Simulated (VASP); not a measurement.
Input of a VASP 6.6.1 run:

INCAR

```
PREC     = Accurate       # precision mode
ENCUT    = 500            # plane-wave cutoff, eV
EDIFF    = 1E-6           # SCF threshold, eV
ISMEAR   = 0              # smearing method
SIGMA    = 0.2            # smearing width, eV
LREAL    = F              # projectors in reciprocal space
LASPH    = T              # aspherical terms in the spheres
NELM     = 200            # most SCF steps
ALGO     = Normal         # electronic algorithm
ISIF     = 2              # what is computed and relaxed
LWAVE    = F              # write WAVECAR
LCHARG   = T              # write CHGCAR
GGA      = PE             # functional
LELF     = T              # ELF
LVHAR    = T            
NBANDS   = 45             # bands
GGA_COMPAT= F            
LMAXMIX  = 6              # l up to which the mixer works
```

The input KPOINTS:

```
regular mesh
0
Gamma
  6 4 4
```

The input POSCAR:

```
TbHgB4
1.0
   -3.2563724569      0.0002866778     -0.0000806345
    0.0008904092     -0.4130748197     -5.3808039906
   -0.0006205989     -8.1193930775     -0.6154993489
Tb B Hg
2 8 2
Direct
    0.5000165308      0.5000346570     -0.0000360491
    0.4999647034      0.4999392626      0.5000071266
    0.9999660365      0.3302424155      0.7604473624
    1.0000931027      0.3302491315      0.2604102242
    0.4999820772      0.8411744233      0.7364892916
    0.5000121685      0.8411588404      0.2365168247
    0.5000034000      0.1588598343      0.7634929302
    0.5000352243      0.1588967238      0.2634316202
    0.9999746837      0.6697916030      0.7395280390
    1.0000358405      0.6698199119      0.2395476255
    1.0000113151      0.9999161757      0.0002006491
    0.9999049175      0.9999170211      0.4999643557
```

Potentials or basis: VASP PAW PBE potentials, release 64 (Tb_3, B, Hg), 4f in core.

Run with:

```sh
$ cat potpaw_PBE.64/Tb_3/POTCAR potpaw_PBE.64/B/POTCAR potpaw_PBE.64/Hg/POTCAR > POTCAR
$ mpirun -np 1 vasp_std > vasp.out
```

Question: What does it give for the band gap on the k mesh?

Answer: Zero (bands 33 and 34 overlap by 1.92 eV).

Question: What does it give for the pressure?

Answer: 0.6 GPa.

Question: Predict the largest force.

Answer: 0.034 eV/Å.

Forces in eV/Å, atoms in the order of the input:
```
Tb   0.000  0.002  0.000
Tb  -0.001  0.001 -0.001
B    0.000  0.012 -0.021
B    0.003  0.015 -0.024
B    0.000 -0.014  0.006
B   -0.001 -0.017  0.007
B    0.001  0.009 -0.005
B    0.000  0.011 -0.006
B   -0.001 -0.015  0.025
B    0.000 -0.018  0.029
Hg   0.000  0.014 -0.009
Hg   0.000  0.000 -0.002
```

Caveat: spin-orbit coupling is left out, which moves the levels of the heavy elements; the 4f electrons are frozen in the core, so they carry no moment and show no levels. Spin polarisation is off, so any magnetic state and its effect on volume and gap are missing.

Run time: the PBE single point behind this (12 atoms in its input) needed 4.5 min of wall time on one MPI rank of Intel Xeon Platinum 8488C (Sapphire Rapids). The host was shared, so the time is rough.
